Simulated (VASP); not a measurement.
A run of VASP 6.6.1 is set up as follows.

INCAR

```
SYSTEM = Zr2S3
  ALGO = Normal
  EDIFF = 1E-6
  ENCUT = 500
  GGA = PE
  GGA_COMPAT = .FALSE.
  ISIF = 2
  ISMEAR = 0
  LASPH = .TRUE.
  LCHARG = .TRUE.
  LELF = .TRUE.
  LREAL = .FALSE.
  LVHAR = .TRUE.
  LWAVE = .FALSE.
  NBANDS = 53
  NELM = 120
  PREC = Accurate
  SIGMA = 0.1
```

File KPOINTS:

```
k-points
0
G
  8 8 4
  0 0 0
```

File POSCAR:

```
Zr2S3
1.0
    4.3994173990      0.0000000000      0.0000000000
    0.0000000000      4.3994173990      0.0000000000
    0.0000000000      0.0000000000     11.3128195986
Zr S
4 6
Direct
    0.5000000000      0.0000000000      0.8915104854
    0.0000000000      0.5000000000      0.6350134683
    0.5000000000      0.0000000000      0.3649865317
    0.0000000000      0.5000000000      0.1084895146
    0.0000000000      0.0000000000      0.7775921807
    0.5000000000      0.5000000000      0.5000000000
    0.0000000000      0.0000000000      0.2224078193
    0.0000000000      0.0000000000      0.5000000000
    0.5000000000      0.5000000000      0.2224078193
    0.5000000000      0.5000000000      0.7775921807
```

Potentials or basis: VASP PAW PBE potentials, release 64 (Zr_sv, S).

Run with:

```bash
$ cat potpaw_PBE.64/Zr_sv/POTCAR potpaw_PBE.64/S/POTCAR > POTCAR
$ mpirun -np 1 vasp_std > vasp.out
```

Question: What does it give for the pressure?

Answer: 0.0 GPa.

Question: Estimate the band gap on the k mesh.

Answer: Zero (bands 42 and 43 overlap by 0.45 eV).

Forces in eV/Å, atoms in the order of the input:
```
Zr   0.000  0.000  0.005
Zr   0.000  0.000 -0.002
Zr   0.000  0.000  0.002
Zr   0.000  0.000 -0.005
S    0.000  0.000 -0.001
S    0.000  0.000  0.000
S    0.000  0.000  0.001
S    0.000  0.000  0.000
S    0.000  0.000  0.001
S    0.000  0.000 -0.001
```

Caveat: the cell differs from its parent crystal (atoms taken out).

Timing: the PBE single point behind this (10 atoms in its input) took 9.8 min of wall time on one MPI rank of AMD EPYC 9755. The host was shared with other jobs, which can slow a run.
